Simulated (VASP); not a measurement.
# NiS (P6_3/mmc) in VASP: a series of runs

The runs below take NiS through single point, relaxation of cell and atoms, with LDA.

Program: VASP 6.6.1. These are calculated values, not measurements. Logs are shortened: lines on timing, memory, paths and dates and some standing lists are left out, and cuts for length are marked.

## 1. The cell of the first run

The structure is hexagonal, space group P6_3/mmc (No. 194). The conventional cell has a = 3.382 Å, b = 3.382 Å, c = 5.004 Å, α = 90.00°, β = 90.00°, γ = 120.00°. Within 3.1 Å of Ni (site symmetry -3m) lie 6 S at 2.32 Å and 2 Ni at 2.50 Å. Within 3.2 Å of S (site symmetry -6m2) lie 6 Ni at 2.32 Å and 6 S at 3.17 Å.

## 2. Single point, LDA

INCAR

```
SYSTEM = NiS
  ALGO = Normal
  EDIFF = 1E-7
  ENCUT = 520
  GGA = CA
  ISIF = 2
  ISMEAR = 0
  LASPH = .TRUE.
  LCHARG = .FALSE.
  LREAL = .FALSE.
  LWAVE = .FALSE.
  NBANDS = 24
  NELM = 100
  PREC = Accurate
  SIGMA = 0.1
```

KPOINTS

```
k-points
0
G
  15 15 8
  0 0 0
```

POSCAR

```
NiS
1.0
    3.3818378850      0.0000000000      0.0000000000
   -1.6909189425      2.9287575199      0.0000000000
    0.0000000000      0.0000000000      5.0039842192
Ni S
2 2
Direct
    0.0000000000      0.0000000000      0.0125000000
    0.0000000000      0.0000000000      0.5125000000
    0.3333333333      0.6666666667      0.2625000000
    0.6666666667      0.3333333333      0.7625000000
```

Potentials or basis: VASP PAW LDA potentials, release 64 (Ni, S).

The run is started by

```
$ cat potpaw_LDA.64/Ni/POTCAR potpaw_LDA.64/S/POTCAR > POTCAR
$ mpirun -np 1 vasp_std > vasp.out
```

OUTCAR:

```text
SYSTEM = NiS
   EDIFF = 1E-7
   ENCUT = 520
   GGA = CA
   ISIF = 2
   ISMEAR = 0
   LASPH = .TRUE.
   LREAL = .FALSE.
   NELM = 100
   PREC = Accurate

 ion  position               nearest neighbor table
   1  0.000  0.000  0.013-   3 2.32   4 2.32   4 2.32   3 2.32   4 2.32   3 2.32   2 2.50   2 2.50

   2  0.000  0.000  0.513-   3 2.32   4 2.32   4 2.32   3 2.32   4 2.32   3 2.32   1 2.50   1 2.50

   3  0.333  0.667  0.263-   1 2.32   2 2.32   1 2.32   2 2.32   1 2.32   2 2.32
   4  0.667  0.333  0.763-   1 2.32   2 2.32   1 2.32   2 2.32   1 2.32   2 2.32

  LATTYP: Found a hexagonal cell.
 ALAT       =     3.3818378850
 C/A-ratio  =     1.4796641322

  Lattice vectors:

 A1 = (   3.3818378850,   0.0000000000,   0.0000000000)
 A2 = (  -1.6909189425,   2.9287575199,   0.0000000000)
 A3 = (   0.0000000000,   0.0000000000,   5.0039842192)

Analysis of symmetry for initial positions (statically):
=====================================================================
 Subroutine PRICEL returns:
 Original cell was already a primitive cell.

 Routine SETGRP: Setting up the symmetry group for a
 hexagonal supercell.

 Subroutine GETGRP returns: Found 24 space group operations
 (whereof  6 operations were pure point group operations)
 out of a pool of 24 trial point group operations.

The static configuration has the point symmetry C_3v.
 The point group associated with its full space group is D_6h.

Analysis of symmetry for dynamics (positions and initial velocities):
=====================================================================
 Subroutine PRICEL returns:
 Original cell was already a primitive cell.

 Routine SETGRP: Setting up the symmetry group for a
 hexagonal supercell.

 Subroutine GETGRP returns: Found 24 space group operations
 (whereof  6 operations were pure point group operations)
 out of a pool of 24 trial point group operations.

The dynamic configuration has the point symmetry C_3v.
 The point group associated with its full space group is D_6h.

 Subroutine INISYM returns: Found 24 space group operations
 (whereof  6 operations are pure point group operations),
 and found     1 'primitive' translations

----------------------------------------------------------------------------------------

                                     Primitive cell

  volume of cell :      49.5624

  direct lattice vectors                    reciprocal lattice vectors
     3.381837885  0.000000000  0.000000000     0.295697202  0.170720859  0.000000000
    -1.690918942  2.928757520  0.000000000     0.000000000  0.341441718  0.000000000
     0.000000000  0.000000000  5.003984219     0.000000000  0.000000000  0.199840758

  length of vectors
     3.381837885  3.381837885  5.003984219     0.341441718  0.341441718  0.199840758

  position of ions in fractional coordinates (direct lattice)
     0.000000000  0.000000000  0.012500000
     0.000000000  0.000000000  0.512500000
     0.333333333  0.666666667  0.262500000
     0.666666667  0.333333333  0.762500000

  ion indices of the primitive-cell ions
   primitive index   ion index
                 1           1
                 2           2
                 3           3
                 4           4

----------------------------------------------------------------------------------------

 KPOINTS: k-points

Automatic generation of k-mesh.
 Grid dimensions read from file:
 generate k-points for:   15   15    8

 Generating k-lattice:

  Cartesian coordinates                     Fractional coordinates (reciprocal lattice)
     0.019713147  0.011381391  0.000000000     0.066666667  0.000000000  0.000000000
     0.000000000  0.022762781  0.000000000     0.000000000  0.066666667  0.000000000
     0.000000000  0.000000000  0.024980095     0.000000000  0.000000000  0.125000000

  Length of vectors
     0.022762781  0.022762781  0.024980095

  Shift w.r.t. Gamma in fractional coordinates (k-lattice)
     0.000000000  0.000000000  0.000000000

 Subroutine IBZKPT returns following result:
 ===========================================

 Found    135 irreducible k-points:

 Following reciprocal coordinates:
            Coordinates               Weight
  0.000000  0.000000  0.000000      1.000000
  0.066667 -0.000000  0.000000      6.000000
  0.133333  0.000000  0.000000      6.000000
  0.200000 -0.000000  0.000000      6.000000
  0.266667  0.000000  0.000000      6.000000
  0.333333 -0.000000  0.000000      6.000000
[... 16 lines left out ...]
  0.333333  0.200000  0.000000     12.000000
  0.400000  0.200000  0.000000      6.000000
 [... further k-points ...]
   k-points           NKPTS =    135   k-points in BZ     NKDIM =    135   number of bands    NBANDS=     24
   number of dos      NEDOS =    301   number of ions     NIONS =      4
   total plane-waves  NPLWV =  31360
   dimension x,y,z NGX =    28 NGY =   28 NGZ =   40
   dimension x,y,z NGXF=    56 NGYF=   56 NGZF=   80
   ions per type =               2   2
   NGX,Y,Z   is equivalent  to a cutoff of  13.76, 13.76, 13.29 a.u.
   NGXF,Y,Z  is equivalent  to a cutoff of  27.53, 27.53, 26.58 a.u.
 SYSTEM =  NiS
   PREC   = accura    normal or accurate (medium, high low for compatibility)
   ISTART =      0    job   : 0-new  1-cont  2-samecut
   ICHARG =      2    charge: 1-file 2-atom 10-const
   ISPIN  =      1    spin polarized calculation?
   LNONCOLLINEAR =      F non collinear calculations
   LSORBIT =      F    spin-orbit coupling
   LASPH  =      T    aspherical Exc in radial PAW
   ENCUT  =  520.0 eV  38.22 Ry    6.18 a.u.   6.29  6.29  9.30*2*pi/ulx,y,z
   NELM   =    100;   NELMIN=  2; NELMDL= -5     # of ELM steps
   EDIFF  = 0.1E-06   stopping-criterion for ELM
   LREAL  =      F    real-space projection
   EDIFFG = 0.1E-05   stopping-criterion for IOM
   NSW    =      0    number of steps for IOM
   IBRION =     -1    ionic relax: 0-MD 1-quasi-New 2-CG
   NFREE  =      0    steps in history (QN), initial steepest desc. (CG)
   ISIF   =      2    stress and relaxation
   ISYM   =      2    0-nonsym 1-usesym 2-fastsym
   POTIM  = 0.5000    time-step for ionic-motion
   TEBEG  =    0.0;   TEEND  =   0.0 temperature during run
   PSTRESS=    0.0 pullay stress
   NELECT =      32.0000    total number of electrons
   NUPDOWN=      -1.0000    fix difference up-down
   EMIN   =  10.00;   EMAX   =-10.00  energy-range for DOS
   EFERMI =   0.00;   METHOD = LEGACY
   ISMEAR =     0;   SIGMA  =   0.10  broadening in eV -4-tet -1-fermi 0-gaus
   EFERMI_NEDOS =   21; number of points for ismear=-14 and -15
   IALGO  =     38    algorithm
   IMIX   =      4    mixing-type and parameters
     AMIX     =   0.40;   BMIX     =  1.00
     AMIX_MAG =   1.60;   BMIX_MAG =  1.00
  volume/ion in A,a.u.               =      12.39        83.62
  Fermi-wavevector in a.u.,A,eV,Ry     =   1.414949  2.673866 27.239960  2.002081
  Thomas-Fermi vector in A             =   2.536438
   LORBIT       =      0    0 simple, 1 ext, 2 COOP (PROOUT), +10 PAW based schemes
   GGA     = CA    functional components
   LHFCALC =     F    Hartree Fock is set to
   AEXX    =    0.0000 exact exchange contribution
   IVDW    =     0    specifies the selected vdW correction
   LEPSILON=     F    determine dielectric tensor
   LRPA    =     F    only Hartree local field effects (RPA)
 non-spin polarized calculation
 Gauss-broadening in eV      SIGMA  =   0.10
  energy-cutoff  :      520.00
  volume of cell :       49.56
 maximum number of plane-waves:      1351
 NGX is ok and might be reduce to    28
   NGX = 13   NGY = 13   NGZ = 19

 number of electron      31.9999983 magnetization

 Free energy of the ion-electron system (eV)
  ---------------------------------------------------
  ext. energy  EPLUGINS =         0.00000000
  ---------------------------------------------------
  free energy    TOTEN  =       -24.20401771 eV

  energy without entropy =      -24.19012362  energy(sigma->0) =      -24.19707067

 E-fermi :   9.7155     XC(G=0): -12.5027

 val. band max:        9.7153779478   @ k =   0.1333   0.0667   0.1250
 cond. band min:       9.7293312552   @ k =   0.1333   0.0000   0.0000
 fundamental gap:      0.0139533074
 Fermi energy:         9.7154978584

 k-point     1 :       0.0000    0.0000    0.0000
  band No.  band energies     occupation
      1      -6.7375      2.00000
      2      -3.8001      2.00000
      3       1.4011      2.00000
      4       4.2419      2.00000
      5       4.2419      2.00000
      6       5.9863      2.00000
[... 16 lines left out ...]
     23      20.6139      0.00000
     24      20.6142      0.00000

 k-point     2 :       0.0667   -0.0000    0.0000
  band No.  band energies     occupation
      1      -6.6785      2.00000
      2      -3.7882      2.00000
      3       1.4704      2.00000
      4       4.2041      2.00000
      5       4.2515      2.00000
      6       5.9252      2.00000
[... 16 lines left out ...]
     23      19.4696      0.00000
     24      19.7605      0.00000

 k-point     3 :       0.1333    0.0000    0.0000
  band No.  band energies     occupation
      1      -6.5038      2.00000
      2      -3.7566      2.00000
      3       1.6759      2.00000
      4       4.0883      2.00000
      5       4.2787      2.00000
      6       5.5484      2.00000
[... 16 lines left out ...]
     23      18.0207      0.00000
     24      18.7453      0.00000
[... 514 lines left out ...]
 k-point    23 :       0.3333    0.2000    0.0000
  band No.  band energies     occupation
      1      -4.5135      2.00000
      2      -3.8485      2.00000
      3       1.8512      2.00000
      4       3.3592      2.00000
      5       3.6990      2.00000
      6       4.0950      2.00000
[... 16 lines left out ...]
     23      18.7962      0.00000
     24      19.6082      0.00000

 k-point    24 :       0.4000    0.2000    0.0000
  band No.  band energies     occupation
      1      -4.2937      2.00000
      2      -3.9644      2.00000
      3       1.6725      2.00000
      4       3.3800      2.00000
      5       3.6294      2.00000
      6       4.4622      2.00000
[... 16 lines left out ...]
     23      19.3369      0.00000
     24      19.7157      0.00000

 [... further k-points ...]

------------------------ aborting loop because EDIFF is reached ----------------------------------------

  FORCE on cell =-STRESS in cart. coord.  units (eV):
  Direction    XX          YY          ZZ          XY          YZ          ZX
  --------------------------------------------------------------------------------------
  -------------------------------------------------------------------------------------
  Total        0.0213546      0.0213546      0.0598473      0.0000000      0.0000000      0.0000000
  in kB        0.6903204      0.6903204      1.9346515      0.0000000      0.0000000      0.0000000
  external PRESSURE =       1.1050974 kB  Pullay stress =       0.0000000 kB

 VOLUME and BASIS-vectors are now :
 -----------------------------------------------------------------------------
  energy-cutoff  :      520.00
  volume of cell :       49.56
      direct lattice vectors                 reciprocal lattice vectors
     3.381837885  0.000000000  0.000000000     0.295697202  0.170720859  0.000000000
    -1.690918942  2.928757520  0.000000000     0.000000000  0.341441718  0.000000000
     0.000000000  0.000000000  5.003984219     0.000000000  0.000000000  0.199840758

 POSITION                                       TOTAL-FORCE (eV/Angst)
 -----------------------------------------------------------------------------------
      0.00000      0.00000      0.06255         0.000000      0.000000      0.000000
      0.00000      0.00000      2.56454         0.000000      0.000000      0.000000
     -0.00000      1.95251      1.31355        -0.000000     -0.000000     -0.000000
      1.69092      0.97625      3.81554         0.000000      0.000000     -0.000000
 -----------------------------------------------------------------------------------
    total drift:                               -0.000000      0.000000      0.000000

  FREE ENERGIE OF THE ION-ELECTRON SYSTEM (eV)
  ---------------------------------------------------
  free  energy   TOTEN  =       -24.2040177090 eV

  energy  without entropy=      -24.1901236212  energy(sigma->0) =      -24.19707067
```

Run time: 4.9 min. Hardware: 1 thread of AMD EPYC 7R43 (Zen 3), shared host; peak memory 0.22 GiB.

What came out:

```yaml
Free_energy: -24.2040 eV
Pressure: 0.1 GPa
Band_gap_on_the_k_mesh: zero (bands 16 and 17 overlap by 0.93 eV)
```

Caveat: the run has no spin polarisation. Spin polarisation is off, so any magnetic state and its effect on volume and gap are missing.

## 3. Relaxation of cell and atoms, LDA

This run uses another cell than the first one, of 13.38 Å³/atom.

INCAR

```
ALGO = Normal
EDIFF = 1E-6
EDIFFG = -0.005
ENCUT = 600
GGA = CA
IBRION = 2
ISIF = 3
ISMEAR = 0
LASPH = T
LCHARG = F
LREAL = F
LWAVE = F
NELM = 100
NSW = 70
PREC = Accurate
SIGMA = 0.1
```

KPOINTS

```
k-points
0
Gamma
  15 15 8
```

POSCAR

```
NiS
1.0
    3.4505078008      0.0000000000      0.0000000000
   -1.7252539004      2.9882274115      0.0000000000
    0.0000000000      0.0000000000      5.1896246653
Ni S
2 2
Direct
    0.0000000000      0.0000000000      0.0125006963
    0.0000000000      0.0000000000      0.5125006963
    0.3333333333      0.6666666667      0.2624993037
    0.6666666667      0.3333333333      0.7624993037
```

Potentials or basis: VASP PAW LDA potentials, release 64 (Ni, S).

The run is started by

```
$ cat potpaw_LDA.64/Ni/POTCAR potpaw_LDA.64/S/POTCAR > POTCAR
$ mpirun -np 1 vasp_std > vasp.out
```

Wall time 13 min (1 thread of AMD EPYC 7R43 (Zen 3), shared host); peak memory 0.25 GiB.

The run converged. Its results:

```yaml
Free_energy: -24.2060 eV
Relaxed_volume: 12.40 Å³/atom
Relaxed_cell: a = 3.381 Å, b = 3.381 Å, c = 5.009 Å, α = 90.00°, β = 90.00°, γ = 120.00°
Space_group_after_relaxing_to_0.1_Å: P6_3/mmc (No. 194)
Energy_gained_by_relaxing: 37.0 meV/atom
Ionic_steps: 8
Pressure_after_relaxing: 0.0 GPa
Band_gap_on_the_k_mesh: zero (bands 16 and 17 overlap by 0.93 eV)
```

The path:
| step | energy change (eV) | largest force (eV/Å) | pressure (GPa) | volume (Å³) |
| --- | --- | --- | --- | --- |
| 1 | 0.0000 | 0.0000 | -11.01 | 53.51 |
| 2 | -0.0449 | 0.0000 | 12.03 | 46.70 |
| 3 | -0.1461 | 0.0000 | -0.19 | 49.60 |
| 4 | -0.1461 | 0.0000 | 0.27 | 49.53 |
| 5 | -0.1474 | 0.0000 | 0.19 | 49.53 |
| 6 | -0.1479 | 0.0000 | 0.18 | 49.53 |
| 7 | -0.1479 | 0.0000 | -0.37 | 49.64 |
| 8 | -0.1479 | 0.0000 | -0.01 | 49.60 |

Final structure:
```yaml
crystal:
  lattice:
    - [3.38141, 0.00000, 0.00000]
    - [-1.69070, 2.92839, 0.00000]
    - [0.00000, 0.00000, 5.00883]
  atoms:
    - { symbol: Ni, position: [0.00000, 0.00000, 0.01250] }
    - { symbol: Ni, position: [0.00000, 0.00000, 0.51250] }
    - { symbol: S, position: [0.33333, 0.66667, 0.26250] }
    - { symbol: S, position: [0.66667, 0.33333, 0.76250] }
```

Levels at points of the mesh, in eV from the Fermi level:
```csv
k point,band 14,band 15,band 16,band 17,band 18,band 19
"(0.00, 0.00, 0.00)",-1.59,-0.56,-0.24,1.68,1.68,3.25
"(0.00, 0.00, 0.50)",-1.68,0.65,0.65,0.65,0.65,5.44
```

Caveat: the run has no spin polarisation.

[end of part 1 of 2]
